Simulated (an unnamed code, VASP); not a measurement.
**NaW in VASP and in the unnamed code**

The input INCAR:

```
  PREC = Accurate
  ENCUT = 600
  EDIFF = 1E-6
  ISMEAR = 0
  SIGMA = 0.1
  LREAL = F
  LASPH = T
  NELM = 60
  ALGO = Normal
  ISIF = 3
  LWAVE = F
  LCHARG = F
  GGA = PE
  IBRION = 2
  NSW = 90
  EDIFFG = -0.04
```

KPOINTS

```
Automatic mesh
0
Gamma
  6 6 4
```

File POSCAR:

```
NaW
1.0
    2.6720850891      0.0000000000      0.0000000000
    0.0000000000      2.6720850891      0.0000000000
    0.0000000000      0.0000000000      5.9859326738
Na W
1 1
Direct
    0.5000000000      0.5000000000      0.0000000000
    0.5000000000      0.5000000000      0.5000000000
```

Input for the unnamed code:

```yaml
crystal:
  lattice:
    - [2.6720850891, 0.0, 0.0]
    - [0.0, 2.6720850891, 0.0]
    - [0.0, 0.0, 5.9859326738]
  atoms:
    - { symbol: Na, position: [0.5, 0.5, 0.0] }
    - { symbol: W, position: [0.5, 0.5, 0.5] }
basis:
  ecutwfc: 420
kpoints:
  mp_grid: { grid: [6, 6, 4] }
hamiltonian:
  xc: pbe
scf:
  occupations: { method: gaussian, width: 0.1 }
  lower_state_search: "off"
output:
  forces: true
  stress: true
  eigenvalues: true
relax:
  adjacent_minimum: "off"
  f_tol: 0.04
  max_steps: 70
  cell: { stress_tol: 0.4 }
```

Alike in both runs: task relaxation of cell and atoms; functional PBE; k mesh 6 × 6 × 4; occupations gaussian, width 0.1 eV; no spin polarisation.

|  | VASP | unnamed code |
| --- | --- | --- |
| version | VASP 6.6.1 | unnamed code |
| potentials or method | VASP PAW PBE potentials, release 64 (Na_pv, W_sv) | scalar-relativistic, plane waves, PAW |
| plane-wave cutoff (eV) | 600 | 420 |
| valence electrons in the cell | 21 | 23 |

|  | VASP | unnamed code | unnamed code less VASP |
| --- | --- | --- | --- |
| gap on the k mesh at the Fermi level, each at its own relaxed structure (eV) | none | none | - |
| relaxed volume (Å³/atom) | 20.14 | 20.15 | +0.008 |
| relaxed length of the cell vector where the two differ most in proportion (Å) | 5.962 | 5.971 | +0.0093 |

A gap of «none» marks a metal or a gap that the smearing closes. VASP's potentials hold 21 valence electrons a cell and the unnamed code's 23, so a difference there can come from the potentials and not from the codes.

The k mesh is coarse, so the values compare programs but aren't converged. Neither program's run includes spin-orbit coupling.

How long it took:

|  | VASP | unnamed code |
| --- | --- | --- |
| wall time | not given | 5.5 s |
| run on | 1 core | 1 thread |
| processor | Intel Xeon 6975P-C (Granite Rapids) | Arm Neoverse V2 |
| launch command | `mpirun -np 1 vasp_std > vasp.out` | `dft run input.yaml --threads 1 --pin off --max-ram 2560MiB --backend cpu --events-out ev --progress --plain --runs-dir out` |

Each run was timed once on a shared host, so it is rough. The unnamed code's time covers its whole relaxation, of 5 steps. The unnamed code was a development build. These times show the scale of the cost.
